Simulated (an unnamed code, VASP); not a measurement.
# CsSnI3: VASP beside the unnamed code

```
Cs Sn I
1.0
     5.90618    0.00000    0.00000
     0.00000    5.90618    0.00000
     0.00000    0.00000    5.90618
Cs Sn I
1 1 3
Direct
  0.00000 0.00000 0.00000
  0.50000 0.50000 0.50000
  0.00000 0.50000 0.50000
  0.50000 0.00000 0.50000
  0.50000 0.50000 0.00000
```

Change from the starting cell: equal strain along all axes, cell held, atoms relaxed: -6.0 %.

Alike in both runs: task single point; functional PBE; k mesh 6 × 6 × 6; occupations gaussian, width 0.02 eV; no spin polarisation.

|  | VASP | unnamed code |
| --- | --- | --- |
| version | VASP 6.6.1 | unnamed code |
| potentials or method | VASP PAW PBE potentials, release 64 (Cs_sv, Sn_d, I) | scalar-relativistic, plane waves, PAW |
| plane-wave cutoff (eV) | 520 | 420 |
| valence electrons in the cell | 44 | 74 |

|  | VASP | unnamed code | unnamed code less VASP |
| --- | --- | --- | --- |
| gap on the k mesh at the Fermi level (eV) | none | none | - |
| pressure (GPa) | 4.4 | 4.4 | +0.01 |

A gap of «none» marks a metal or a gap that the smearing closes. VASP's potentials hold 44 valence electrons a cell and the unnamed code's 74, so a difference there can come from the potentials and not from the codes.

Neither program's run includes spin-orbit coupling.

Cost of the runs:

- unnamed code: 8.8 s of wall time on 1 thread of an Arm Neoverse V2, started by `dft run input.yaml --threads 1 --pin off --max-ram 2560MiB --backend cpu --events-out ev --progress --plain --runs-dir out`.

Each time is that of a single run on a host shared with other jobs, which can slow it. A run may also have computed things that aren't shown. The unnamed code was a development build. These times show the scale of the cost.
